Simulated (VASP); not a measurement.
# YbN (F-43m) in VASP: single point with PBE+U

Aim: the single point of YbN with PBE+U.

Everything below comes from runs of VASP 6.6.1. Logs are shortened: lines on timing, memory, paths and dates and some standing lists are left out, and cuts for length are marked.

### Step 1. The cell of the first run

It takes space group F-43m (No. 216, cubic). Conventional cell: a = 5.306 Å, b = 5.306 Å, c = 5.306 Å, α = 90.00°, β = 90.00°, γ = 90.00°. Yb (site symmetry -43m) has 4 N at 2.30 Å within 3.0 Å. Within 3.0 Å of N (site symmetry -43m) lie 4 Yb at 2.30 Å.

### Step 2. Single point, PBE+U, collinear spin, ferromagnetic start

Contents of INCAR:

```
SYSTEM = YbN
ALGO     = Normal         ! electronic algorithm
EDIFF    = 1E-6           ! SCF threshold, eV
ENCUT    = 600            ! plane-wave cutoff, eV
GGA      = PE             ! functional
GGA_COMPAT= .FALSE.      
ISIF     = 2              ! what is computed and relaxed
ISMEAR   = 0              ! smearing method
ISPIN    = 2              ! spin polarisation
LASPH    = .TRUE.         ! aspherical terms in the spheres
LCHARG   = .TRUE.         ! write CHGCAR
LDAU     = .TRUE.         ! DFT+U
LDAUJ    = 0 0          
LDAUL    = 3 -1           ! shell
LDAUPRINT= 1            
LDAUTYPE = 2            
LDAUU    = 1 0            ! U, eV
LELF     = .TRUE.         ! ELF
LMAXMIX  = 6              ! l up to which the mixer works
LORBIT   = 11             ! projections on sites
LREAL    = .FALSE.        ! projectors in reciprocal space
LVHAR    = .TRUE.       
LWAVE    = .FALSE.        ! write WAVECAR
MAGMOM   = 1 0            ! initial moments
NBANDS   = 26             ! bands
NELM     = 200            ! most SCF steps
PREC     = Accurate       ! precision mode
SIGMA    = 0.05           ! smearing width, eV
```

Contents of KPOINTS:

```
k-points
0
G
  6 6 6
  0 0 0
```

Contents of POSCAR:

```
YbN
1.0
    0.0000000000      2.6528496000      2.6528496000
    2.6528496000      0.0000000000      2.6528496000
    2.6528496000      2.6528496000      0.0000000000
Yb N
1 1
Direct
    0.0000000000      0.0000000000      0.0000000000
    0.2500000000      0.2500000000      0.2500000000
```

Potentials or basis: VASP PAW PBE potentials, release 64 (Yb, N).

Launch:

```sh
$ cat potpaw_PBE.64/Yb/POTCAR potpaw_PBE.64/N/POTCAR > POTCAR
$ mpirun -np 1 vasp_std > vasp.out
```

OUTCAR:

```text
SYSTEM = YbN
   EDIFF = 1E-6
   ENCUT = 600
   GGA = PE
   ISIF = 2
   ISMEAR = 0
   ISPIN = 2
   LASPH = .TRUE.
   LORBIT = 11
   LREAL = .FALSE.
   NELM = 200
   PREC = Accurate

 ion  position               nearest neighbor table
   1  0.000  0.000  0.000-   2 2.30   2 2.30   2 2.30   2 2.30
   2  0.250  0.250  0.250-   1 2.30   1 2.30   1 2.30   1 2.30

  LATTYP: Found a face centered cubic cell.
 ALAT       =     5.3056992000

  Lattice vectors:

 A1 = (   0.0000000000,   2.6528496000,   2.6528496000)
 A2 = (   2.6528496000,   0.0000000000,   2.6528496000)
 A3 = (   2.6528496000,   2.6528496000,   0.0000000000)

Analysis of symmetry for initial positions (statically):
=====================================================================
 Subroutine PRICEL returns:
 Original cell was already a primitive cell.

 Routine SETGRP: Setting up the symmetry group for a
 face centered cubic supercell.

 Subroutine GETGRP returns: Found 24 space group operations
 (whereof 24 operations were pure point group operations)
 out of a pool of 48 trial point group operations.

The static configuration has the point symmetry T_d .

Analysis of symmetry for dynamics (positions and initial velocities):
=====================================================================
 Subroutine PRICEL returns:
 Original cell was already a primitive cell.

 Routine SETGRP: Setting up the symmetry group for a
 face centered cubic supercell.

 Subroutine GETGRP returns: Found 24 space group operations
 (whereof 24 operations were pure point group operations)
 out of a pool of 48 trial point group operations.

The dynamic configuration has the point symmetry T_d .

Analysis of structural, dynamic, and magnetic symmetry:
=====================================================================
 Subroutine PRICEL returns:
 Original cell was already a primitive cell.

 Routine SETGRP: Setting up the symmetry group for a
 face centered cubic supercell.

 Subroutine GETGRP returns: Found 24 space group operations
 (whereof 24 operations were pure point group operations)
 out of a pool of 48 trial point group operations.

The overall configuration has the point symmetry T_d .

 Subroutine INISYM returns: Found 24 space group operations
 (whereof 24 operations are pure point group operations),
 and found     1 'primitive' translations

----------------------------------------------------------------------------------------

                                     Primitive cell

  volume of cell :      37.3394

  direct lattice vectors                    reciprocal lattice vectors
     0.000000000  2.652849600  2.652849600    -0.188476573  0.188476573  0.188476573
     2.652849600  0.000000000  2.652849600     0.188476573 -0.188476573  0.188476573
     2.652849600  2.652849600  0.000000000     0.188476573  0.188476573 -0.188476573

  length of vectors
     3.751695883  3.751695883  3.751695883     0.326451000  0.326451000  0.326451000

[... 116 lines left out ...]
 onsite density matrix

spin component  1

  0.9979  0.0000 -0.0009  0.0000  0.0000  0.0000 -0.0000
  0.0000  0.9908 -0.0000  0.0000  0.0000  0.0000  0.0000
 -0.0009 -0.0000  0.9984 -0.0000  0.0000 -0.0000  0.0000
  0.0000  0.0000 -0.0000  0.9973 -0.0000 -0.0000  0.0000
  0.0000  0.0000  0.0000 -0.0000  0.9984  0.0000  0.0009
  0.0000  0.0000 -0.0000 -0.0000  0.0000  0.9991 -0.0000
 -0.0000  0.0000  0.0000  0.0000  0.0009 -0.0000  0.9979

spin component  2

  0.9158  0.0000  0.0786  0.0000  0.0000 -0.0000 -0.0000
  0.0000  0.9769 -0.0000  0.0000  0.0000 -0.0000  0.0000
  0.0786 -0.0000  0.8753 -0.0000  0.0000 -0.0000 -0.0000
  0.0000  0.0000 -0.0000  0.9767 -0.0000  0.0000  0.0000
  0.0000  0.0000  0.0000 -0.0000  0.8753 -0.0000 -0.0786
 -0.0000 -0.0000 -0.0000  0.0000 -0.0000  0.8144 -0.0000
 -0.0000  0.0000 -0.0000  0.0000 -0.0786 -0.0000  0.9158

 occupancies and eigenvectors

  o =  0.8144  v =  0.0000  0.0000  0.0000  0.0000  0.0000  0.0000  0.0000  0.0000  0.0000  0.0000 -0.0000 -0.3134 -0.9181 -0.2427      0.0000  0.0000  0.0000  0.0000  0.0000  0.0000  0.0000  0.0000  0.0000  0.0000  0.0000  0.0000  0.0000  0.0000
  o =  0.8144  v =  0.0000  0.0000  0.0000  0.0000  0.0000  0.0000  0.0000  0.0000  0.0000 -0.0000  0.0000 -0.7258  0.3964 -0.5622      0.0000  0.0000  0.0000  0.0000  0.0000  0.0000  0.0000  0.0000  0.0000  0.0000  0.0000  0.0000  0.0000  0.0000
  o =  0.8144  v =  0.0000  0.0000  0.0000  0.0000  0.0000  0.0000  0.0000 -0.6124  0.0000  0.7906  0.0000  0.0000 -0.0000 -0.0000      0.0000  0.0000  0.0000  0.0000  0.0000  0.0000  0.0000  0.0000  0.0000  0.0000  0.0000  0.0000  0.0000  0.0000
  o =  0.9767  v =  0.0000  0.0000  0.0000  0.0000  0.0000  0.0000  0.0000  0.0000 -0.0000 -0.0000  0.9373  0.2134 -0.0000 -0.2755      0.0000  0.0000  0.0000  0.0000  0.0000  0.0000  0.0000  0.0000  0.0000  0.0000  0.0000  0.0000  0.0000  0.0000
  o =  0.9767  v =  0.0000  0.0000  0.0000  0.0000  0.0000  0.0000  0.0000  0.0000  0.0000 -0.0000 -0.3485  0.5740  0.0000 -0.7410      0.0000  0.0000  0.0000  0.0000  0.0000  0.0000  0.0000  0.0000  0.0000  0.0000  0.0000  0.0000  0.0000  0.0000
  o =  0.9767  v =  0.0000  0.0000  0.0000  0.0000  0.0000  0.0000  0.0000 -0.7906  0.0000 -0.6124 -0.0000 -0.0000  0.0000  0.0000      0.0000  0.0000  0.0000  0.0000  0.0000  0.0000  0.0000  0.0000  0.0000  0.0000  0.0000  0.0000  0.0000  0.0000
  o =  0.9769  v =  0.0000  0.0000  0.0000  0.0000  0.0000  0.0000  0.0000  0.0000  1.0000  0.0000  0.0000 -0.0000  0.0000  0.0000      0.0000  0.0000  0.0000  0.0000  0.0000  0.0000  0.0000  0.0000  0.0000  0.0000  0.0000  0.0000  0.0000  0.0000
  o =  0.9908  v =  0.0000 -1.0000 -0.0000  0.0000 -0.0000  0.0000  0.0000  0.0000  0.0000  0.0000  0.0000  0.0000  0.0000  0.0000      0.0000  0.0000  0.0000  0.0000  0.0000  0.0000  0.0000  0.0000  0.0000  0.0000  0.0000  0.0000  0.0000  0.0000
  o =  0.9973  v =  0.0000 -0.0000 -0.0000 -0.9999  0.0075 -0.0000 -0.0097  0.0000  0.0000  0.0000  0.0000  0.0000  0.0000  0.0000      0.0000  0.0000  0.0000  0.0000  0.0000  0.0000  0.0000  0.0000  0.0000  0.0000  0.0000  0.0000  0.0000  0.0000
  o =  0.9973  v = -0.7906  0.0000 -0.6124  0.0000  0.0000  0.0000 -0.0000  0.0000  0.0000  0.0000  0.0000  0.0000  0.0000  0.0000      0.0000  0.0000  0.0000  0.0000  0.0000  0.0000  0.0000  0.0000  0.0000  0.0000  0.0000  0.0000  0.0000  0.0000
  o =  0.9973  v =  0.0000  0.0000 -0.0000 -0.0122 -0.6123 -0.0000  0.7905  0.0000  0.0000  0.0000  0.0000  0.0000  0.0000  0.0000      0.0000  0.0000  0.0000  0.0000  0.0000  0.0000  0.0000  0.0000  0.0000  0.0000  0.0000  0.0000  0.0000  0.0000
  o =  0.9991  v =  0.0000  0.0000  0.0000 -0.0000 -0.0674  0.9964 -0.0522  0.0000  0.0000  0.0000  0.0000  0.0000  0.0000  0.0000      0.0000  0.0000  0.0000  0.0000  0.0000  0.0000  0.0000  0.0000  0.0000  0.0000  0.0000  0.0000  0.0000  0.0000
  o =  0.9991  v = -0.6124 -0.0000  0.7906 -0.0000 -0.0000 -0.0000  0.0000  0.0000  0.0000  0.0000  0.0000  0.0000  0.0000  0.0000      0.0000  0.0000  0.0000  0.0000  0.0000  0.0000  0.0000  0.0000  0.0000  0.0000  0.0000  0.0000  0.0000  0.0000
  o =  0.9991  v =  0.0000 -0.0000 -0.0000 -0.0000  0.7877  0.0852  0.6101  0.0000  0.0000  0.0000  0.0000  0.0000  0.0000  0.0000      0.0000  0.0000  0.0000  0.0000  0.0000  0.0000  0.0000  0.0000  0.0000  0.0000  0.0000  0.0000  0.0000  0.0000

 number of electron      29.0000004 magnetization       0.9999324

 Free energy of the ion-electron system (eV)
  ---------------------------------------------------
  ext. energy  EPLUGINS =         0.00000000
  ---------------------------------------------------
  free energy    TOTEN  =       -13.31188813 eV

  energy without entropy =      -13.30515325  energy(sigma->0) =      -13.30852069

 E-fermi :   0.9571     XC(G=0): -10.3054

 val. band max:        0.9567530720   @ k =   0.3333   0.1667   0.0000
 cond. band min:       0.9925373724   @ k =  -0.3333   0.1667   0.0000
 fundamental gap:      0.0357843004
 Fermi energy:         0.9570725624

 spin component 1

 k-point     1 :       0.0000    0.0000    0.0000
  band No.  band energies     occupation
      1     -49.8254      1.00000
      2     -21.7767      1.00000
      3     -21.7767      1.00000
      4     -21.7767      1.00000
      5     -11.6381      1.00000
      6      -0.9490      1.00000
[... 453 lines left out ...]
     25      18.9957      0.00000
     26      20.0792      0.00000
 Fermi energy:         0.9570725624

 spin component 2

 k-point     1 :       0.0000    0.0000    0.0000
  band No.  band energies     occupation
      1     -49.5473      1.00000
      2     -21.5857      1.00000
      3     -21.5857      1.00000
      4     -21.5857      1.00000
      5     -11.1963      1.00000
      6      -0.5779      1.00000
[... 453 lines left out ...]
     25      19.0796      0.00000
     26      20.2471      0.00000

------------------------ aborting loop because EDIFF is reached ----------------------------------------

  FORCE on cell =-STRESS in cart. coord.  units (eV):
  Direction    XX          YY          ZZ          XY          YZ          ZX
  --------------------------------------------------------------------------------------
  -------------------------------------------------------------------------------------
  Total       -1.2639127     -1.2639127     -1.2639127      0.0000000      0.0000000      0.0000000
  in kB      -54.2325179    -54.2325179    -54.2325179      0.0000000      0.0000000      0.0000000
  external PRESSURE =     -54.2325179 kB  Pullay stress =       0.0000000 kB

 VOLUME and BASIS-vectors are now :
 -----------------------------------------------------------------------------
  energy-cutoff  :      600.00
  volume of cell :       37.34
      direct lattice vectors                 reciprocal lattice vectors
     0.000000000  2.652849600  2.652849600    -0.188476573  0.188476573  0.188476573
     2.652849600  0.000000000  2.652849600     0.188476573 -0.188476573  0.188476573
     2.652849600  2.652849600  0.000000000     0.188476573  0.188476573 -0.188476573

 POSITION                                       TOTAL-FORCE (eV/Angst)
 -----------------------------------------------------------------------------------
      0.00000      0.00000      0.00000        -0.000000      0.000000      0.000000
      1.32642      1.32642      1.32642         0.000000     -0.000000     -0.000000
 -----------------------------------------------------------------------------------
    total drift:                                0.000001      0.000001      0.000001

  FREE ENERGIE OF THE ION-ELECTRON SYSTEM (eV)
  ---------------------------------------------------
  free  energy   TOTEN  =       -13.3118881288 eV

  energy  without entropy=      -13.3051532496  energy(sigma->0) =      -13.30852069

 total charge

# of ion       s       p       d       f       tot
--------------------------------------------------
    1        2.171   6.068   0.588  13.318  22.145
    2        1.259   2.362   0.000   0.000   3.621
--------------------------------------------------
tot          3.430   8.430   0.588  13.318  25.766

 magnetization (x)

# of ion       s       p       d       f       tot
--------------------------------------------------
    1       -0.000   0.013   0.015   0.629   0.658
    2        0.006   0.244   0.000   0.000   0.250
--------------------------------------------------
tot          0.006   0.257   0.015   0.629   0.908
```

Run time: 2.9 min. Hardware: 1 thread of Intel Xeon (Emerald Rapids), shared host; peak memory 0.22 GiB.

Results:

- Free energy: -13.3119 eV
- Pressure: -5.4 GPa
- Band gap on the k mesh: zero (filled and empty bands overlap)
- Net moment: 1.00 μB per cell
- Site moments: Yb +0.66; N +0.25 μB
- Valence electrons inside the program's atomic spheres: Yb 22.14; N 3.62

Eigenvalues of the final occupation matrices:
| site | spin | trace | eigenvalues |
| --- | --- | --- | --- |
| site 1 f | 1 | 6.98 | 0.99 1.00 1.00 1.00 1.00 1.00 1.00 |
| site 1 f | 2 | 6.35 | 0.81 0.81 0.81 0.98 0.98 0.98 0.98 |

Caveat: the cell stands under tension; spin-orbit coupling is left out, which moves the levels of the heavy elements. The state reached can hang on the start; a lower one may exist.

The gap in the log of VASP goes by the Fermi energy; the results here count the filled bands.